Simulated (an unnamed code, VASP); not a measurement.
Ni in VASP and in the unnamed code

INCAR

```
ALGO = Normal
EDIFF = 1E-6
ENCUT = 520
ISIF = 2
ISMEAR = -1
ISPIN = 2
LASPH = T
LCHARG = T
LELF = T
LMAXMIX = 4
LORBIT = 11
LREAL = F
LVHAR = T
LWAVE = F
MAGMOM = 1.5
NBANDS = 15
NELM = 150
PREC = Accurate
SIGMA = 0.05
```

File KPOINTS:

```
k-points
0
Gamma
  20 20 20
```

Contents of POSCAR:

```
Ni
1.0
    0.0000000000      1.7620370796      1.7620370796
    1.7620370796      0.0000000000      1.7620370796
    1.7620370796      1.7620370796      0.0000000000
Ni
1
Direct
    0.0000000000      0.0000000000      0.0000000000
```

Input for the unnamed code:

```yaml
crystal:
  lattice:
    - [0.0, 1.7620370796, 1.7620370796]
    - [1.7620370796, 0.0, 1.7620370796]
    - [1.7620370796, 1.7620370796, 0.0]
  atoms:
    - { symbol: Ni, position: [0.0, 0.0, 0.0], spin: 1.5 }
magnetization:
  spin_polarized: true
kpoints:
  mp_grid: { grid: [20, 20, 20] }
  band_path:
    path:
      - [0.0, 0.0, 0.0]
      - [0.5, 0.0, 0.5]
      - [0.625, 0.25, 0.625]
      - [0.375, 0.375, 0.75]
      - [0.0, 0.0, 0.0]
      - [0.5, 0.5, 0.5]
      - [0.5, 0.25, 0.75]
      - [0.5, 0.0, 0.5]
    npoints: 5
scf:
  occupations: { method: fermi_dirac, width: 0.05 }
hamiltonian:
  xc: lda
  pseudopotentials: { kind: all_electron, lapw: { basis_error: 0.00025 } }
output:
  forces: true
  stress: true
  eigenvalues: true
```

Change from the starting cell: volume scaled by 0.99.

Alike in both runs: task single point; functional LDA; k mesh 20 × 20 × 20; occupations fermi-dirac, width 0.05 eV; collinear spin.

|  | VASP | unnamed code |
| --- | --- | --- |
| version | VASP 6.6.1 | unnamed code |
| potentials or method | VASP PAW LDA potentials, release 64 (Ni), cutoff 520 eV | all-electron LAPW, scalar-relativistic |

|  | VASP | unnamed code | unnamed code less VASP |
| --- | --- | --- | --- |
| pressure (GPa) | -17.6 | -17.9 | -0.33 |
| net moment per atom (μB) | 0.61 | 0.62 | +0.015 |
| size of the moment on the site where the two differ most (μB) | 0.61 | 0.64 | +0.029 |

LDA's correlation is that of Perdew and Zunger in VASP and of Perdew and Wang (1992) in the unnamed code. Site moments also hang on the region over which each program counts them. The unnamed code ran all-electron here, and VASP with PAW potentials.

Cost of the runs:

- unnamed code: 38 s of wall time on 1 thread of an Intel Xeon Platinum 8488C (Sapphire Rapids), started by `dft run input.yaml --threads 1 --pin off --max-ram 3072MiB --backend cpu --events-out ev --progress --plain --runs-dir out`.

Each run was timed once on a host shared with other jobs, which can slow it. A time includes anything else that the run computed. The unnamed code was a development build. These times show the scale of the cost.
